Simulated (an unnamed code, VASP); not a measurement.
Two plane-wave programs on SiO2

```
CELL_PARAMETERS angstrom
4.31074 0.00000 0.00000
0.00000 4.31074 0.00000
0.00000 0.00000 2.63181
ATOMIC_POSITIONS crystal
Si 0.00000 0.00000 0.00000
Si 0.50000 0.50000 0.50000
O 0.30996 0.30996 0.00000
O 0.19004 0.80996 0.50000
O 0.80996 0.19004 0.50000
O 0.69004 0.69004 0.00000
```

Change from the starting cell: epitaxial_xy strain +3.0%.

Alike in both runs: task single point; functional HSE06; k mesh 4 × 4 × 6; no spin polarisation.

```csv
,VASP,unnamed code
version,VASP 6.6.1,unnamed code
potentials or method,"VASP PAW PBE potentials, release 64 (Si, O)","plane waves, PAW"
plane-wave cutoff (eV),520,420
occupations,"gaussian, width 0.01 eV",fixed
valence electrons in the cell,32,32
```

|  | VASP | unnamed code | unnamed code less VASP |
| --- | --- | --- | --- |
| gap on the k mesh at the Fermi level (eV) | 7.16 | 7.18 | +0.019 |
| pressure (GPa) | -10.6 | -10.5 | +0.01 |
| traceless stress, the component that is largest in VASP (GPa) | 8.51 | 7.99 | -0.517 |
| rms of the force components (eV/Å) | 0.026 | 0.037 | +0.0108 |

Atom by atom the forces differ by 0.011 eV/Å (rms over components). The unnamed code's warnings: stress exchange threshold loose, stress scf threshold loose.

How long it took:

- unnamed code: 32 s of wall time on 1 NVIDIA H100 GPU, with 2 threads of an AMD EPYC 7R13 (Zen 3).

Each run was timed once on a shared host, so it is rough. A run may also have computed things that aren't shown. The unnamed code was a development build. These times show the scale of the cost.
